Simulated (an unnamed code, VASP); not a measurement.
# Two plane-wave programs on BAs

```xyz
2
Lattice="0.0000 2.3919 2.5833 2.3919 0.0000 2.5833 2.3919 2.3919 0.0000" Properties=species:S:1:pos:R:3 pbc="T T T"
B     0.0000    0.0000    0.0000
As    3.5879    3.5879    3.8749
```

Change from the starting cell: strain +0.000 along x and y, +0.080 along z, atoms carried along.

Alike in both runs: task single point; functional r2SCAN; k mesh 10 × 10 × 10; occupations gaussian, width 0.05 eV; no spin polarisation.

|  | VASP | unnamed code |
| --- | --- | --- |
| version | VASP 6.6.1 | unnamed code |
| potentials or method | VASP PAW PBE potentials, release 64 (B, As) | scalar-relativistic, plane waves, PAW |
| plane-wave cutoff (eV) | 520 | 500 |
| valence electrons in the cell | 8 | 18 |

```csv
,VASP,unnamed code,unnamed code less VASP
gap on the k mesh at the Fermi level (eV),0.87,0.87,-0.003
least direct gap on the mesh (eV),2.94,2.94,-0.005
pressure (GPa),-9.1,-9.2,-0.10
"traceless stress, the component that is largest in VASP (GPa)",-11.65,-11.66,-0.006
```

VASP's potentials were made for PBE, not for r2SCAN. The functional is the same, so the differences come from potentials, cutoffs and numerics. VASP's potentials hold 8 valence electrons a cell and the unnamed code's 18, so a difference there can come from the potentials and not from the codes.

Cost of the runs:

- unnamed code: 7 s of wall time on 2 threads of an Intel Xeon Platinum 8259CL (Skylake/Cascade Lake), started by `dft run input.yaml --threads 2 --pin off --max-ram 5120MiB --backend cpu --events-out ev --progress --plain --runs-dir out`.

Each run was timed once on a host shared with other jobs, which can slow it. A time includes anything else that the run computed. The unnamed code was a development build.
